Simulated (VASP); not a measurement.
# NiSeO in VASP: further runs

NiSeO is run at these levels: PBE; tasks: single point.

Everything below comes from runs of VASP 6.6.1. Logs are shortened: lines on timing, memory, paths and dates and some standing lists are left out, and cuts for length are marked.

## 1. The cell of the first run

The cell holds a slab with vacuum, 3 atoms: a = 2.893 Å, b = 2.893 Å, c = 29.299 Å, α = 90.00°, β = 90.00°, γ = 120.00°.

## 2. Single point, PBE

INCAR

```
SYSTEM = NiSeO
ALGO = Normal ; DIPOL = 0.5 0.5 0.307
EDIFF = 1E-6 ; ENCUT = 520
GGA = PE ; IDIPOL = 3
ISIF = 2 ; ISMEAR = -1
LASPH = .TRUE. ; LCHARG = .FALSE.
LDIPOL = .TRUE. ; LREAL = .FALSE.
LWAVE = .FALSE. ; NBANDS = 18
NELM = 80 ; PREC = Accurate
SIGMA = 0.02
```

KPOINTS

```
k-points
0
G
  12 12 1
  0 0 0
```

POSCAR

```
NiSeO
1.0
    2.8933806114      0.0000000000      0.0000000000
   -1.4466903057      2.5057411123      0.0000000000
    0.0000000000      0.0000000000     29.2991879632
Ni O Se
1 1 1
Direct
    0.3333333333      0.6666666667      0.3288944487
    0.6666666667      0.3333333333      0.3539793975
    0.6666666667      0.3333333333      0.2386534000
```

Potentials or basis: VASP PAW PBE potentials, release 64 (Ni, O, Se).

Run with:

```bash
> cat potpaw_PBE.64/Ni/POTCAR potpaw_PBE.64/O/POTCAR potpaw_PBE.64/Se/POTCAR > POTCAR
> mpirun -np 1 vasp_std > vasp.out
```

OUTCAR:

```text
SYSTEM = NiSeO
   EDIFF = 1E-6
   ENCUT = 520
   GGA = PE
   ISIF = 2
   ISMEAR = -1
   LASPH = .TRUE.
   LREAL = .FALSE.
   NELM = 80
   PREC = Accurate

 ion  position               nearest neighbor table
   1  0.333  0.667  0.329-   2 1.83   2 1.83   2 1.83
   2  0.667  0.333  0.354-   1 1.83   1 1.83   1 1.83
   3  0.667  0.333  0.239-

  LATTYP: Found a hexagonal cell.
 ALAT       =     2.8933806114
 C/A-ratio  =    10.1262819858

  Lattice vectors:

 A1 = (   2.8933806114,   0.0000000000,   0.0000000000)
 A2 = (  -1.4466903057,   2.5057411123,   0.0000000000)
 A3 = (   0.0000000000,   0.0000000000,  29.2991879632)

Analysis of symmetry for initial positions (statically):
=====================================================================
 Subroutine PRICEL returns:
 Original cell was already a primitive cell.

 Routine SETGRP: Setting up the symmetry group for a
 hexagonal supercell.

 Subroutine GETGRP returns: Found  6 space group operations
 (whereof  6 operations were pure point group operations)
 out of a pool of 24 trial point group operations.

The static configuration has the point symmetry C_3v.

Analysis of symmetry for dynamics (positions and initial velocities):
=====================================================================
 Subroutine PRICEL returns:
 Original cell was already a primitive cell.

 Routine SETGRP: Setting up the symmetry group for a
 hexagonal supercell.

 Subroutine GETGRP returns: Found  6 space group operations
 (whereof  6 operations were pure point group operations)
 out of a pool of 24 trial point group operations.

The dynamic configuration has the point symmetry C_3v.

 Subroutine INISYM returns: Found  6 space group operations
 (whereof  6 operations are pure point group operations),
 and found     1 'primitive' translations

----------------------------------------------------------------------------------------

                                     Primitive cell

  volume of cell :     212.4210

  direct lattice vectors                    reciprocal lattice vectors
     2.893380611  0.000000000  0.000000000     0.345616472  0.199541763  0.000000000
    -1.446690306  2.505741112  0.000000000     0.000000000  0.399083527  0.000000000
     0.000000000  0.000000000 29.299187963     0.000000000  0.000000000  0.034130639

  length of vectors
     2.893380611  2.893380611 29.299187963     0.399083527  0.399083527  0.034130639

  position of ions in fractional coordinates (direct lattice)
[... 81 lines left out ...]
   ISIF   =      2    stress and relaxation
   ISYM   =      2    0-nonsym 1-usesym 2-fastsym
   POTIM  = 0.5000    time-step for ionic-motion
   TEBEG  =    0.0;   TEEND  =   0.0 temperature during run
   PSTRESS=    0.0 pullay stress
   NELECT =      22.0000    total number of electrons
   NUPDOWN=      -1.0000    fix difference up-down
   EMIN   =  10.00;   EMAX   =-10.00  energy-range for DOS
   EFERMI =   0.00;   METHOD = LEGACY
   ISMEAR =    -1;   SIGMA  =   0.02  broadening in eV -4-tet -1-fermi 0-gaus
   EFERMI_NEDOS =   21; number of points for ismear=-14 and -15
   IALGO  =     38    algorithm
   IMIX   =      4    mixing-type and parameters
     AMIX     =   0.40;   BMIX     =  1.00
     AMIX_MAG =   1.60;   BMIX_MAG =  1.00
  volume/ion in A,a.u.               =      70.81       477.83
  Fermi-wavevector in a.u.,A,eV,Ry     =   0.768806  1.452832  8.041890  0.591062
  Thomas-Fermi vector in A             =   1.869658
   LORBIT       =      0    0 simple, 1 ext, 2 COOP (PROOUT), +10 PAW based schemes
   GGA     = PE    functional components
   LHFCALC =     F    Hartree Fock is set to
   AEXX    =    0.0000 exact exchange contribution
   IVDW    =     0    specifies the selected vdW correction
   LEPSILON=     F    determine dielectric tensor
   LRPA    =     F    only Hartree local field effects (RPA)
 non-spin polarized calculation
  energy-cutoff  :      520.00
  volume of cell :      212.42
 maximum number of plane-waves:      5809
 NGX is ok and might be reduce to    24
   NGX = 11   NGY = 11   NGZ =109

 dipolmoment           0.000000      0.000000     -0.079942 electrons x Angstroem

 number of electron      21.9999994 magnetization

 dipolmoment           0.000000      0.000000      0.039260 electrons x Angstroem

 Free energy of the ion-electron system (eV)
  ---------------------------------------------------
  ext. energy  EPLUGINS =         0.00000000
  ---------------------------------------------------
  free energy    TOTEN  =       -14.04578533 eV

  energy without entropy =      -14.04171493  energy(sigma->0) =      -14.04375013

 E-fermi :  -3.8917     XC(G=0):  -2.6273

 val. band max:       -4.0021310363   @ k =   0.1667   0.1667   0.0000
 cond. band min:      -3.8778878424   @ k =   0.4167   0.0833   0.0000
 fundamental gap:      0.1242431939
 Fermi energy:        -3.8916814847

 k-point     1 :       0.0000    0.0000    0.0000
  band No.  band energies     occupation
      1     -23.4221      2.00000
      2     -18.8009      2.00000
      3      -9.5869      2.00000
      4      -9.4839      2.00000
      5      -9.4839      2.00000
      6      -8.0100      2.00000
[... 376 lines left out ...]
      5      -8.2060      2.00000
      6      -7.9941      2.00000
[... 10 lines left out ...]
     17       6.6434      0.00000
     18       7.0349      0.00000

------------------------ aborting loop because EDIFF is reached ----------------------------------------

 vacuum level on the upper side and lower side of the slab       (xc-potential included)         0.473        -0.489

  FORCE on cell =-STRESS in cart. coord.  units (eV):
  Direction    XX          YY          ZZ          XY          YZ          ZX
  --------------------------------------------------------------------------------------
  -------------------------------------------------------------------------------------
  Total        0.1367483      0.1367483      0.0378243      0.0000000      0.0000000      0.0000000
  in kB        1.0314188      1.0314188      0.2852885      0.0000000      0.0000000      0.0000000
  external PRESSURE =       0.7827087 kB  Pullay stress =       0.0000000 kB

 VOLUME and BASIS-vectors are now :
 -----------------------------------------------------------------------------
  energy-cutoff  :      520.00
  volume of cell :      212.42
      direct lattice vectors                 reciprocal lattice vectors
     2.893380611  0.000000000  0.000000000     0.345616472  0.199541763  0.000000000
    -1.446690306  2.505741112  0.000000000     0.000000000  0.399083527  0.000000000
     0.000000000  0.000000000 29.299187963     0.000000000  0.000000000  0.034130639

 POSITION                                       TOTAL-FORCE (eV/Angst)
 -----------------------------------------------------------------------------------
     -0.00000      1.67049      9.63634         0.000000      0.000000     -0.047078
      1.44669      0.83525     10.37131        -0.000000      0.000000      0.053956
      1.44669      0.83525      6.99235        -0.000000     -0.000000     -0.006878
 -----------------------------------------------------------------------------------
    total drift:                               -0.000000     -0.000000      0.000742

  FREE ENERGIE OF THE ION-ELECTRON SYSTEM (eV)
  ---------------------------------------------------
  free  energy   TOTEN  =       -14.0457853254 eV

  energy  without entropy=      -14.0417149254  energy(sigma->0) =      -14.04375013

 vacuum level on the upper side and lower side of the slab         2.692         1.749
```

OSZICAR:

```text
N       E                     dE             d eps       ncg     rms          rms(c)
DAV:   1     0.171665512631E+03    0.17167E+03   -0.80485E+03   684   0.933E+02
DAV:   2     0.788234022302E+01   -0.16378E+03   -0.15283E+03   928   0.222E+02
DAV:   3    -0.173716479820E+02   -0.25254E+02   -0.24942E+02   820   0.954E+01
[... 17 lines left out ...]
DAV:  21    -0.140457646354E+02   -0.41237E-05   -0.20897E-06   864   0.101E-02    0.512E-03
DAV:  22    -0.140457741623E+02   -0.95269E-05   -0.34381E-06   676   0.238E-02    0.250E-03
DAV:  23    -0.140457799574E+02   -0.57951E-05   -0.96278E-07   688   0.681E-03    0.400E-03
DAV:  24    -0.140457843684E+02   -0.44111E-05   -0.29519E-07   674   0.757E-03    0.269E-03
DAV:  25    -0.140457853254E+02   -0.95700E-06   -0.21510E-07   712   0.394E-03
   1 F= -.14045785E+02 E0= -.14043750E+02  d E =-.407040E-02
```

stdout:

```text
POSCAR found type information on POSCAR NiO Se
 POSCAR found :  3 types and       3 ions
 scaLAPACK will be used
 LDA part: xc-table for (Slater+PW92), standard interpolation
 POSCAR, INCAR and KPOINTS ok, starting setup
 FFT: planning ... GRIDC
 FFT: planning ... GRID_SOFT
 FFT: planning ... GRID
 WAVECAR not read
 entering main loop
```

It took 2.5 min on 1 thread of Intel Xeon Platinum 8259CL at 2.50GHz (Skylake/Cascade Lake), shared host; peak memory 0.39 GiB.

What came out:

```
Free energy            : -14.0458 eV
Largest force          : 0.054 eV/Å
Band gap on the k mesh : zero (bands 11 and 12 overlap by 1.50 eV)
```

Forces in eV/Å, atoms in the order of the input:
```
Ni   0.000  0.000 -0.047
O    0.000  0.000  0.054
Se   0.000  0.000 -0.007
```

Caveat: the run has no spin polarisation; semilocal functionals often make such compounds metallic where correlation or magnetic order opens a gap, which also shifts bond lengths. With open d or f shells a metallic result of PBE can be an artefact of self-interaction; +U or a hybrid may open a gap.

## 3. Single point, PBE

This run uses another cell than the first one.

INCAR

```
PREC = Accurate
ENCUT = 520
EDIFF = 1E-6
ISMEAR = -1
SIGMA = 0.02
LREAL = False
LASPH = True
NELM = 80
ALGO = Normal
ISIF = 2
LWAVE = False
LCHARG = True
LDIPOL = True
IDIPOL = 3
DIPOL = 0.5 0.5 0.295
GGA = PE
LELF = True
LVHAR = True
LVACPOTAV = True
NBANDS = 18
```

KPOINTS

```
regular mesh
0
Gamma
  12 12 1
```

POSCAR

```
NiSeO
1.0
    2.8675547883      0.0000000000      0.0000000000
   -1.4337773941      2.4833752934      0.0000000000
    0.0000000000      0.0000000000     30.5579161556
Ni O Se
1 1 1
Direct
    0.3333333333      0.6666666667      0.3155597598
    0.6666666667      0.3333333333      0.3392090696
    0.6666666667      0.3333333333      0.2287992733
```

Potentials or basis: VASP PAW PBE potentials, release 64 (Ni, O, Se).

Run with:

```bash
> cat potpaw_PBE.64/Ni/POTCAR potpaw_PBE.64/O/POTCAR potpaw_PBE.64/Se/POTCAR > POTCAR
> mpirun -np 1 vasp_std > vasp.out
```

OUTCAR:

```text
PREC = Accurate
   ENCUT = 520
   EDIFF = 1E-6
   ISMEAR = -1
   LREAL = False
   LASPH = True
   NELM = 80
   ISIF = 2
   GGA = PE

 ion  position               nearest neighbor table
   1  0.333  0.667  0.316-   2 1.81   2 1.81   2 1.81
   2  0.667  0.333  0.339-   1 1.81   1 1.81   1 1.81
   3  0.667  0.333  0.229-

  LATTYP: Found a hexagonal cell.
 ALAT       =     2.8675547883
 C/A-ratio  =    10.6564367245

  Lattice vectors:

 A1 = (   2.8675547883,   0.0000000000,   0.0000000000)
 A2 = (  -1.4337773941,   2.4833752934,   0.0000000000)
 A3 = (   0.0000000000,   0.0000000000,  30.5579161556)

Analysis of symmetry for initial positions (statically):
=====================================================================
 Subroutine PRICEL returns:
 Original cell was already a primitive cell.

 Routine SETGRP: Setting up the symmetry group for a
 hexagonal supercell.

 Subroutine GETGRP returns: Found  6 space group operations
 (whereof  6 operations were pure point group operations)
 out of a pool of 24 trial point group operations.

The static configuration has the point symmetry C_3v.

[... 159 lines left out ...]

 E-fermi :  -3.8798     XC(G=0):  -2.5393

 val. band max:       -3.9554132435   @ k =   0.1667   0.0833   0.0000
 cond. band min:      -3.8643706805   @ k =   0.4167   0.1667   0.0000
 fundamental gap:      0.0910425630
 Fermi energy:        -3.8798323083

 k-point     1 :       0.0000    0.0000    0.0000
  band No.  band energies     occupation
      1     -23.6416      2.00000
      2     -18.9495      2.00000
      3      -9.7545      2.00000
      4      -9.7005      2.00000
      5      -9.7005      2.00000
      6      -8.1425      2.00000
[... 376 lines left out ...]
      5      -8.3603      2.00000
      6      -8.0892      2.00000
[... 10 lines left out ...]
     17       6.7401      0.00000
     18       7.1006      0.00000

------------------------ aborting loop because EDIFF is reached ----------------------------------------

  FORCE on cell =-STRESS in cart. coord.  units (eV):
  Direction    XX          YY          ZZ          XY          YZ          ZX
  --------------------------------------------------------------------------------------
  -------------------------------------------------------------------------------------
  Total        1.2397487      1.2397487      0.4143590      0.0000000      0.0000000      0.0000000
  in kB        9.1278064      9.1278064      3.0507706      0.0000000      0.0000000      0.0000000
  external PRESSURE =       7.1021278 kB  Pullay stress =       0.0000000 kB

 VOLUME and BASIS-vectors are now :
 -----------------------------------------------------------------------------
  energy-cutoff  :      520.00
  volume of cell :      217.61
      direct lattice vectors                 reciprocal lattice vectors
     2.867554788  0.000000000  0.000000000     0.348729170  0.201338880  0.000000000
    -1.433777394  2.483375293  0.000000000     0.000000000  0.402677760  0.000000000
     0.000000000  0.000000000 30.557916156     0.000000000  0.000000000  0.032724745

 POSITION                                       TOTAL-FORCE (eV/Angst)
 -----------------------------------------------------------------------------------
     -0.00000      1.65558      9.64285        -0.000000      0.000000     -0.362508
      1.43378      0.82779     10.36552         0.000000      0.000000      0.413025
      1.43378      0.82779      6.99163         0.000000      0.000000     -0.050517
 -----------------------------------------------------------------------------------
    total drift:                                0.000000      0.000000     -0.000231

  FREE ENERGIE OF THE ION-ELECTRON SYSTEM (eV)
  ---------------------------------------------------
  free  energy   TOTEN  =       -14.0306372472 eV

  energy  without entropy=      -14.0262983274  energy(sigma->0) =      -14.02846779

 vacuum level on the upper side and lower side of the slab         2.631         1.737
```

It took 2.5 min on 1 thread of Intel Xeon Platinum 8259CL at 2.50GHz (Skylake/Cascade Lake), shared host; peak memory 0.41 GiB.

What came out:

```yaml
Free_energy: -14.0306 eV
Largest_force: 0.413 eV/Å
Band_gap_on_the_k_mesh: zero (bands 11 and 12 overlap by 1.57 eV)
```

Forces on the atoms (eV/Å):
```
Ni   0.000  0.000 -0.363
O    0.000  0.000  0.413
Se   0.000  0.000 -0.051
```

Levels at points of the mesh, in eV from the Fermi level:
| k point | band 9 | band 10 | band 11 | band 12 | band 13 | band 14 |
| --- | --- | --- | --- | --- | --- | --- |
| (0.00, 0.00, 0.00) | -0.26 | 1.18 | 1.18 | 2.49 | 4.32 | 4.32 |
| (0.50, 0.00, 0.00) | -1.66 | -0.80 | -0.27 | 0.04 | 1.60 | 4.33 |

Caveat: the run has no spin polarisation; semilocal functionals often make such compounds metallic where correlation or magnetic order opens a gap, which also shifts bond lengths. Spin polarisation is off, so any magnetic state and its effect on volume and gap are missing.
